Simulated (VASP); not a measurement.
# WS2 in VASP: single point with PBEsol+D3(BJ)

Aim: the single point of WS2 with PBEsol+D3(BJ).

All numbers are computed with VASP 6.6.1; they aren't measurements. Logs are shortened: lines on timing, memory, paths and dates and some standing lists are left out, and cuts for length are marked.

## 1. The cell of the first run

The cell holds a slab with vacuum, 3 atoms: a = 3.176 Å, b = 3.176 Å, c = 24.540 Å, α = 90.00°, β = 90.00°, γ = 120.00°.

## 2. Single point, PBEsol+D3(BJ)

INCAR

```
  ALGO = Normal
  DIPOL = 0.5 0.5 0.380
  EDIFF = 1E-6
  ENCUT = 400
  GGA = PS
  GGA_COMPAT = False
  IDIPOL = 3
  ISIF = 2
  ISMEAR = 0
  IVDW = 12
  LASPH = True
  LCHARG = False
  LDIPOL = True
  LREAL = False
  LWAVE = False
  NBANDS = 20
  NELM = 120
  NELMDL = -8
  PREC = Accurate
  SIGMA = 0.04
```

KPOINTS

```
k-points
0
Gamma
  12 12 1
```

POSCAR

```
WS2
1.0
    3.1756134440      0.0000000000      0.0000000000
   -1.5878067220      2.7501619151      0.0000000000
    0.0000000000      0.0000000000     24.5400000000
S W
2 1
Direct
    0.6666666667      0.3333333333      0.3169536514
    0.6666666667      0.3333333333      0.4433412400
    0.3333333333      0.6666666667      0.3802740145
```

Potentials or basis: VASP PAW PBE potentials, release 64 (S, W_sv).

The run is started by

```console
cat potpaw_PBE.64/S/POTCAR potpaw_PBE.64/W_sv/POTCAR > POTCAR
mpirun -np 1 vasp_std > vasp.out
```

OUTCAR:

```text
EDIFF = 1E-6
   ENCUT = 400
   GGA = PS
   ISIF = 2
   ISMEAR = 0
   IVDW = 12
   LASPH = True
   LREAL = False
   NELM = 120
   NELMDL = -8
   PREC = Accurate
 IVDW          = 12

 ion  position               nearest neighbor table
   1  0.667  0.333  0.317-   3 2.40   3 2.40   3 2.40
   2  0.667  0.333  0.443-   3 2.40   3 2.40   3 2.40
   3  0.333  0.667  0.380-   2 2.40   2 2.40   2 2.40   1 2.40   1 2.40   1 2.40

  LATTYP: Found a hexagonal cell.
 ALAT       =     3.1756134440
 C/A-ratio  =     7.7276407953

  Lattice vectors:

 A1 = (   3.1756134440,   0.0000000000,   0.0000000000)
 A2 = (  -1.5878067220,   2.7501619151,   0.0000000000)
 A3 = (   0.0000000000,   0.0000000000,  24.5400000000)

Analysis of symmetry for initial positions (statically):
=====================================================================
 Subroutine PRICEL returns:
 Original cell was already a primitive cell.

 Routine SETGRP: Setting up the symmetry group for a
 hexagonal supercell.

 Subroutine GETGRP returns: Found  6 space group operations
 (whereof  6 operations were pure point group operations)
 out of a pool of 24 trial point group operations.

The static configuration has the point symmetry C_3v.

Analysis of symmetry for dynamics (positions and initial velocities):
=====================================================================
 Subroutine PRICEL returns:
 Original cell was already a primitive cell.

 Routine SETGRP: Setting up the symmetry group for a
 hexagonal supercell.

 Subroutine GETGRP returns: Found  6 space group operations
 (whereof  6 operations were pure point group operations)
 out of a pool of 24 trial point group operations.

The dynamic configuration has the point symmetry C_3v.

 Subroutine INISYM returns: Found  6 space group operations
 (whereof  6 operations are pure point group operations),
 and found     1 'primitive' translations

----------------------------------------------------------------------------------------

                                     Primitive cell

  volume of cell :     214.3189

  direct lattice vectors                    reciprocal lattice vectors
     3.175613444  0.000000000  0.000000000     0.314899788  0.181807477  0.000000000
    -1.587806722  2.750161915  0.000000000     0.000000000  0.363614955  0.000000000
     0.000000000  0.000000000 24.540000000     0.000000000  0.000000000  0.040749796

  length of vectors
     3.175613444  3.175613444 24.540000000     0.363614955  0.363614955  0.040749796

  position of ions in fractional coordinates (direct lattice)
     0.666666667  0.333333333  0.316953651
     0.666666667  0.333333333  0.443341240
     0.333333333  0.666666667  0.380274015

  ion indices of the primitive-cell ions
   primitive index   ion index
                 1           1
                 2           2
                 3           3

----------------------------------------------------------------------------------------

 KPOINTS: k-points

Automatic generation of k-mesh.
 Grid dimensions read from file:
 generate k-points for:   12   12    1

 Generating k-lattice:

  Cartesian coordinates                     Fractional coordinates (reciprocal lattice)
     0.026241649  0.015150623  0.000000000     0.083333333 -0.000000000  0.000000000
     0.000000000  0.030301246  0.000000000     0.000000000  0.083333333  0.000000000
     0.000000000  0.000000000  0.040749796     0.000000000  0.000000000  1.000000000

  Length of vectors
     0.030301246  0.030301246  0.040749796

  Shift w.r.t. Gamma in fractional coordinates (k-lattice)
     0.000000000  0.000000000  0.000000000

 Subroutine IBZKPT returns following result:
 ===========================================

 Found     19 irreducible k-points:

 Following reciprocal coordinates:
            Coordinates               Weight
  0.000000  0.000000  0.000000      1.000000
  0.083333  0.000000  0.000000      6.000000
  0.166667  0.000000  0.000000      6.000000
  0.250000  0.000000  0.000000      6.000000
  0.333333  0.000000  0.000000      6.000000
  0.416667  0.000000  0.000000      6.000000
[... 11 lines left out ...]
  0.333333  0.250000  0.000000     12.000000
  0.333333  0.333333  0.000000      2.000000
   k-points           NKPTS =     19   k-points in BZ     NKDIM =     19   number of bands    NBANDS=     20
   number of dos      NEDOS =    301   number of ions     NIONS =      3
   total plane-waves  NPLWV =  92160
   dimension x,y,z NGX =    24 NGY =   24 NGZ =  160
   dimension x,y,z NGXF=    48 NGYF=   48 NGZF=  320
   ions per type =               2   1
   NGX,Y,Z   is equivalent  to a cutoff of  12.56, 12.56, 10.84 a.u.
   NGXF,Y,Z  is equivalent  to a cutoff of  25.13, 25.13, 21.68 a.u.
 SYSTEM =  unknown system
   PREC   = accura    normal or accurate (medium, high low for compatibility)
   ISTART =      0    job   : 0-new  1-cont  2-samecut
   ICHARG =      2    charge: 1-file 2-atom 10-const
   ISPIN  =      1    spin polarized calculation?
   LNONCOLLINEAR =      F non collinear calculations
   LSORBIT =      F    spin-orbit coupling
   LASPH  =      T    aspherical Exc in radial PAW
   ENCUT  =  400.0 eV  29.40 Ry    5.42 a.u.   5.18  5.18 40.02*2*pi/ulx,y,z
   NELM   =    120;   NELMIN=  2; NELMDL= -8     # of ELM steps
   EDIFF  = 0.1E-05   stopping-criterion for ELM
   LREAL  =      F    real-space projection
   EDIFFG = 0.1E-04   stopping-criterion for IOM
   NSW    =      0    number of steps for IOM
   IBRION =     -1    ionic relax: 0-MD 1-quasi-New 2-CG
   NFREE  =      0    steps in history (QN), initial steepest desc. (CG)
   ISIF   =      2    stress and relaxation
   ISYM   =      2    0-nonsym 1-usesym 2-fastsym
   POTIM  = 0.5000    time-step for ionic-motion
   TEBEG  =    0.0;   TEEND  =   0.0 temperature during run
   PSTRESS=    0.0 pullay stress
   NELECT =      26.0000    total number of electrons
   NUPDOWN=      -1.0000    fix difference up-down
   EMIN   =  10.00;   EMAX   =-10.00  energy-range for DOS
   EFERMI =   0.00;   METHOD = LEGACY
   ISMEAR =     0;   SIGMA  =   0.04  broadening in eV -4-tet -1-fermi 0-gaus
   EFERMI_NEDOS =   21; number of points for ismear=-14 and -15
   IALGO  =     38    algorithm
   IMIX   =      4    mixing-type and parameters
     AMIX     =   0.40;   BMIX     =  1.00
     AMIX_MAG =   1.60;   BMIX_MAG =  1.00
  volume/ion in A,a.u.               =      71.44       482.10
  Fermi-wavevector in a.u.,A,eV,Ry     =   0.810424  1.531480  8.936137  0.656788
  Thomas-Fermi vector in A             =   1.919597
   LORBIT       =      0    0 simple, 1 ext, 2 COOP (PROOUT), +10 PAW based schemes
   GGA     = PS    functional components
   LHFCALC =     F    Hartree Fock is set to
   AEXX    =    0.0000 exact exchange contribution
   IVDW    =    12    specifies the selected vdW correction
   LEPSILON=     F    determine dielectric tensor
   LRPA    =     F    only Hartree local field effects (RPA)
 non-spin polarized calculation
 Gauss-broadening in eV      SIGMA  =   0.04
  energy-cutoff  :      400.00
  volume of cell :      214.32
 maximum number of plane-waves:      3918
 NGX is ok and might be reduce to    24
   NGX = 11   NGY = 11   NGZ = 81

 dipolmoment           0.000000      0.000000     -0.000103 electrons x Angstroem

 number of electron      25.9999998 magnetization

 dipolmoment           0.000000      0.000000      0.000189 electrons x Angstroem

 Free energy of the ion-electron system (eV)
  ---------------------------------------------------
  ext. energy  EPLUGINS =         0.00000000
  ---------------------------------------------------
  free energy    TOTEN  =       -25.23858779 eV

  energy without entropy =      -25.23858779  energy(sigma->0) =      -25.23858779

 E-fermi :  -2.2091     XC(G=0):  -3.1674

 val. band max:       -2.6359839045   @ k =   0.0000   0.0000   0.0000
 cond. band min:      -0.8663221503   @ k =   0.3333   0.3333   0.0000
 fundamental gap:      1.7696617542
 Fermi energy:        -2.2091195559

 k-point     1 :       0.0000    0.0000    0.0000
  band No.  band energies     occupation
      1     -76.5801      2.00000
      2     -40.8364      2.00000
      3     -40.6781      2.00000
      4     -40.6781      2.00000
      5     -17.4699      2.00000
      6     -15.7412      2.00000
[... 12 lines left out ...]
     19       2.8267      0.00000
     20       2.9661      0.00000

 k-point     2 :       0.0833    0.0000    0.0000
  band No.  band energies     occupation
      1     -76.5789      2.00000
      2     -40.8321      2.00000
      3     -40.7019      2.00000
      4     -40.6836      2.00000
      5     -17.3526      2.00000
      6     -15.7001      2.00000
[... 12 lines left out ...]
     19       2.9647      0.00000
     20       3.2544      0.00000

 k-point     3 :       0.1667    0.0000    0.0000
  band No.  band energies     occupation
      1     -76.5757      2.00000
      2     -40.8204      2.00000
      3     -40.7664      2.00000
      4     -40.6986      2.00000
      5     -17.0188      2.00000
      6     -15.5834      2.00000
[... 12 lines left out ...]
     19       3.3655      0.00000
     20       3.8076      0.00000

 k-point     4 :       0.2500    0.0000    0.0000
  band No.  band energies     occupation
      1     -76.5713      2.00000
      2     -40.8534      2.00000
      3     -40.8043      2.00000
      4     -40.7191      2.00000
      5     -16.5230      2.00000
      6     -15.4121      2.00000
[... 314 lines left out ...]
 k-point    18 :       0.3333    0.2500    0.0000
  band No.  band energies     occupation
      1     -76.5609      2.00000
      2     -40.9644      2.00000
      3     -40.8601      2.00000
      4     -40.7661      2.00000
      5     -15.0658      2.00000
      6     -14.8877      2.00000
[... 12 lines left out ...]
     19       5.1458      0.00000
     20       6.5243      0.00000

 k-point    19 :       0.3333    0.3333    0.0000
  band No.  band energies     occupation
      1     -76.5603      2.00000
      2     -40.9375      2.00000
      3     -40.9015      2.00000
      4     -40.7639      2.00000
      5     -14.9708      2.00000
      6     -14.8455      2.00000
[... 12 lines left out ...]
     19       4.4534      0.00000
     20       6.7215      0.00000

------------------------ aborting loop because EDIFF is reached ----------------------------------------

 vacuum level on the upper side and lower side of the slab       (xc-potential included)        -0.007        -0.011

 Edisp (eV)   -0.73405

 E8    (eV) :    -0.4947

  FORCE on cell =-STRESS in cart. coord.  units (eV):
  Direction    XX          YY          ZZ          XY          YZ          ZX
  --------------------------------------------------------------------------------------
  -------------------------------------------------------------------------------------
  Total      -1.51474    -1.51474     0.21842    -0.00000    -0.00000     0.00000
  in kB     -11.32370   -11.32370     1.63285    -0.00000    -0.00000     0.00000
  external pressure =       -7.00 kB  Pullay stress =        0.00 kB

 VOLUME and BASIS-vectors are now :
 -----------------------------------------------------------------------------
  energy-cutoff  :      400.00
  volume of cell :      214.32
      direct lattice vectors                 reciprocal lattice vectors
     3.175613444  0.000000000  0.000000000     0.314899788  0.181807477  0.000000000
    -1.587806722  2.750161915  0.000000000     0.000000000  0.363614955  0.000000000
     0.000000000  0.000000000 24.540000000     0.000000000  0.000000000  0.040749796

 POSITION                                       TOTAL-FORCE (eV/Angst)
 -----------------------------------------------------------------------------------
      1.58781      0.91672      7.77804        -0.000000     -0.000000     -0.027900
      1.58781      0.91672     10.87959        -0.000000      0.000000      0.131211
     -0.00000      1.83344      9.33192         0.000000     -0.000000     -0.103311
 -----------------------------------------------------------------------------------
    total drift:                               -0.000000     -0.000000      0.000039

  FREE ENERGIE OF THE ION-ELECTRON SYSTEM (eV)
  ---------------------------------------------------
  free  energy   TOTEN  =       -25.9726381046 eV

  energy  without entropy=      -25.9726381046  energy(sigma->0) =      -25.97263810

 vacuum level on the upper side and lower side of the slab         3.093         3.089
```

Wall time 79 s (1 thread of Intel Xeon Platinum 8375C at 2.90GHz (Ice Lake), shared host); peak memory 0.31 GiB.

What came out:

```yaml
Free_energy: -25.9726 eV
Largest_force: 0.131 eV/Å
Band_gap_on_the_k_mesh: 1.77 eV (least direct gap 1.79 eV)
Dispersion_energy_per_atom: -0.245 eV
```

Forces on the atoms (eV/Å):
```
S    0.000  0.000 -0.028
S    0.000  0.000  0.131
W    0.000  0.000 -0.103
```

Caveat: the PAW data sets were made with another functional, which shifts forces and pressure a little; spin-orbit coupling is left out, which moves the levels of the heavy elements.
